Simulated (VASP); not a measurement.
Wanted: the native input for a VASP 6.6.1 run.

* Task: single point
* Functional: PBE
* Potentials or basis: VASP PAW PBE potentials, release 64 (Zn, O, H)
* Cutoff: 520 eV
* k mesh: 4 × 4 × 8
* Occupations: gaussian, width 0.05 eV
* Spin: no spin polarisation
* Dipole correction: no
* Further INCAR settings: ALGO = Normal; EDIFF = 1e-06; NBANDS = 46

The structure of Zn4HO4 (a cell with a defect) lies in POSCAR:

```
Zn4HO4
1.0
    5.6098780345      0.0000000000      0.0000000000
    0.0000000000      5.6098780345      0.0000000000
    0.0000000000      0.0000000000      3.2790255992
Zn O H
4 4 1
Direct
    0.1816262562      0.1816262562      0.5000000000
    0.8183737438      0.8183737438      0.5000000000
    0.6816262562      0.3183737438      0.0000000000
    0.3183737438      0.6816262562      0.0000000000
    0.8184651117      0.1815348883      0.5000000000
    0.1815348883      0.8184651117      0.5000000000
    0.6815348883      0.6815348883      0.0000000000
    0.3184651117      0.3184651117      0.0000000000
    0.9999176225      0.5683737438      0.2500000000
```

The input as run:

INCAR

```
PREC = Accurate
ENCUT = 520
EDIFF = 1E-6
ISMEAR = 0
SIGMA = 0.05
LREAL = False
LASPH = True
NELM = 80
ALGO = Normal
ISIF = 2
LWAVE = False
LCHARG = False
GGA = PE
NBANDS = 46
```

KPOINTS

```
regular mesh
0
Gamma
  4 4 8
```

Potentials or basis: VASP PAW PBE potentials, release 64 (Zn, O, H).

The run is started by

```sh
$ cat potpaw_PBE.64/Zn/POTCAR potpaw_PBE.64/O/POTCAR potpaw_PBE.64/H/POTCAR > POTCAR
$ mpirun -np 1 vasp_std > vasp.out
```

Results of the run:

| Item | Value |
| --- | --- |
| Pressure | 3.8 GPa |
| Largest force | 0.860 eV/Å |
| Band gap on the k mesh | zero (an odd number of electrons rules out a gap without spin polarisation) |

Caveat: an odd number of electrons without spin polarisation forces a metal; a magnetic or distorted state may lie lower.

Run time: 2.3 min on 1 thread of Intel(R) Xeon(R) 6975P-C (Granite Rapids) (shared host), peak memory 0.37 GiB.
